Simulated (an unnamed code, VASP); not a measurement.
## Two plane-wave programs on InGa2As3

```
Ga As In
1.0
    -2.02984    6.09943    2.88432
     2.02984   -6.09943    2.88432
     2.02984    6.09943   -2.88432
Ga As In
2 3 1
Direct
  0.66954 0.00051 0.66903
  0.33148 0.00051 0.33097
  0.43753 0.26264 0.17489
  0.08775 0.26264 0.82511
  0.72307 0.22307 0.50000
  0.00063 0.00063 0.00000
```

Alike in both runs: task single point; functional r2SCAN; k mesh 6 × 6 × 6; occupations fermi-dirac, width 0.02 eV; no spin polarisation.

|  | VASP | unnamed code |
| --- | --- | --- |
| version | VASP 6.6.1 | unnamed code |
| potentials or method | VASP PAW PBE potentials, release 64 (Ga_d, As, In_d) | plane waves, PAW |
| plane-wave cutoff (eV) | 520 | 500 |
| valence electrons in the cell | 54 | 84 |

The unnamed code gave:

* pressure (GPa): 2.2
* rms of the force components (eV/Å): 0.015

**Question.** Which values does VASP return?

**Answer.** Pressure (GPa): 2.2; rms of the force components (eV/Å): 0.013.

VASP's potentials were made for PBE, not for r2SCAN. VASP's potentials hold 54 valence electrons a cell and the unnamed code's 84, so a difference there can come from the potentials and not from the codes.

Cost of the runs:

- unnamed code: 55 s of wall time on 2 threads of an Arm Neoverse N1, started by `dft run input.yaml --threads 2 --pin off --max-ram 3686MiB --backend cpu --events-out ev --progress --plain --runs-dir out`.

Each time is that of a single run on a shared host, so it is rough. A run may also have computed things that aren't shown. The unnamed code was a development build.
